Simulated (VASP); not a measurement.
Cd3SbAs: single point with PBE

Crystal: Cd3SbAs.

```
Sb As Cd
1.0
     5.23288    0.00000    0.00000
     0.00000    5.23288    0.00000
     0.00000    0.00000    5.23288
Sb As Cd
1 1 3
Direct
  0.00000 0.00000 0.00000
  0.50000 0.50000 0.50000
  0.50000 0.50000 0.00000
  0.50000 0.00000 0.50000
  0.00000 0.50000 0.50000
```

* Program: VASP 6.6.1
* Task: single point
* Functional: PBE
* Potentials or basis: VASP PAW PBE potentials, release 64 (Sb, As, Cd)
* Cutoff: 500 eV
* k mesh: 4 × 4 × 4
* Occupations: gaussian, width 0.05 eV
* Spin: no spin polarisation
* Dipole correction: no
* Further INCAR settings: ALGO = Normal; EDIFF = 1e-06; NBANDS = 31

```json
{
 "Pressure": "0.2 GPa",
 "Band gap on the k mesh": "zero (bands 23 and 24 overlap by 0.31 eV)"
}
```

Levels at points of the mesh, in eV from the Fermi level:
```
           k point  band 20  band 21  band 22  band 23  band 24  band 25  band 26  band 27
(0.00, 0.00, 0.00)    -3.57    -0.97    -0.97    -0.72     0.01     0.01     0.01     4.88
(0.50, 0.00, 0.00)    -3.03    -2.70    -0.63    -0.31    -0.31     2.59     2.79     3.74
(0.50, 0.50, 0.00)    -2.62    -1.13     0.00     0.00     0.34     0.85     2.58     2.58
(0.50, 0.50, 0.50)    -4.08    -2.10    -2.10    -2.10     4.17     4.17     4.17     4.65
```

Run time: 48 s on 1 thread of Intel Xeon 8481C (shared host), peak memory 0.26 GiB.

Caveat: semilocal functionals underestimate gaps, and a narrow one can read as zero; spin-orbit coupling is left out, which moves the levels of the heavy elements.
